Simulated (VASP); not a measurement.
MgBe3S4:

```
Be S Mg
1.0
     5.07916    0.00000    0.00000
     0.00000    5.07916    0.00000
     0.00000    0.00000    5.07916
Be S Mg
3 4 1
Direct
  0.50000 0.00000 0.00000
  0.00000 0.50000 0.00000
  0.00000 0.00000 0.50000
  0.76779 0.23221 0.23221
  0.23221 0.76779 0.23221
  0.23221 0.23221 0.76779
  0.76779 0.76779 0.76779
  0.50000 0.50000 0.50000
```

Base run:

| Quantity | Value |
| --- | --- |
| Program | VASP 6.6.1 |
| Functional | r2SCAN |
| Potentials or basis | VASP PAW PBE potentials, release 64 (Be, S, Mg) |
| Cutoff | 660 eV |
| k mesh | 6 × 6 × 6 |
| Occupations | gaussian, width 0.01 eV |
| Spin | no spin polarisation |

Its results: band gap on the k mesh 3.69 eV; pressure 0.1 GPa; largest force 0.017 eV/Å.

Problem. The run is repeated on the same cell with these changes: functional from r2SCAN to PBE; cutoff from 660 eV to 600 eV; occupations from gaussian, width 0.01 eV to fermi-dirac, width 0.02 eV. What comes out?

Solution. Band gap on the k mesh 3.23 eV; pressure 0.7 GPa; largest force 0.101 eV/Å.

Caveats: the PAW data sets were made with another functional, which shifts forces and pressure a little (at least some runs).

A k mesh can miss the band edges.

Wall times with 8 atoms in the input: PBE single point, 41 s; r2SCAN single point, 3 min. They ran on one MPI rank of Intel Xeon 6975P-C (Granite Rapids). Launch command: `mpirun -np 1 vasp_std > vasp.out`. This isn't a like-for-like benchmark. The hosts were shared, so the times are rough.
